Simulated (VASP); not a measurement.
Input of a VASP 6.6.1 run:

Contents of INCAR:

```
  PREC = Accurate
  ENCUT = 520
  EDIFF = 1E-6
  ISMEAR = 0
  SIGMA = 0.05
  LREAL = False
  LASPH = True
  NELM = 80
  ALGO = Fast
  ISIF = 2
  LWAVE = False
  LCHARG = False
  GGA = PE
  NBANDS = 26
```

KPOINTS

```
Automatic mesh
0
Gamma
  6 6 6
```

File POSCAR:

```
Si
1.0
    5.2038239771      0.0832999793     -0.1845643935
   -0.0832999793     -5.2429980194      0.0718175726
    0.1845643935      0.0718175726     -5.0333782880
Si
8
Direct
    0.5016671878      0.9957629586      1.0046267541
    0.0149187038      0.5086413552      1.0053368837
   -0.0113094857      0.9989597774      0.4940341485
    0.5136577011      0.5007220610      0.4991067771
    0.7479016274      0.7472810865      0.7647268084
    0.2434164434      0.2581062062      0.7565613725
    0.2487462818      0.7261842053      0.2148958729
    0.7410015403      0.2643423499      0.2607113829
```

Potentials or basis: VASP PAW PBE potentials, release 64 (Si).

The run is started by

```sh
$ cat potpaw_PBE.64/Si/POTCAR > POTCAR
$ mpirun -np 1 vasp_std > vasp.out
```

(1) What does it give for the largest force?

(2) Predict the pressure.

(3) Predict the band gap on the k mesh.

Answers

(1) 6.653 eV/Å.

(2) 25.9 GPa.

(3) zero (bands 16 and 17 overlap by 0.20 eV).

Caveat: the cell differs from its parent crystal (atoms moved at random and the cell strained at random); the cell stands under pressure; semilocal functionals underestimate gaps, and a narrow one can read as zero; forces of over 1 eV/Å act on the atoms, so gaps and moduli don't describe the material at rest.

Timing: the PBE single point behind this (8 atoms in its input) took 8.8 min of wall time on one MPI rank of virtual AMD Turin. The host was shared with other jobs.
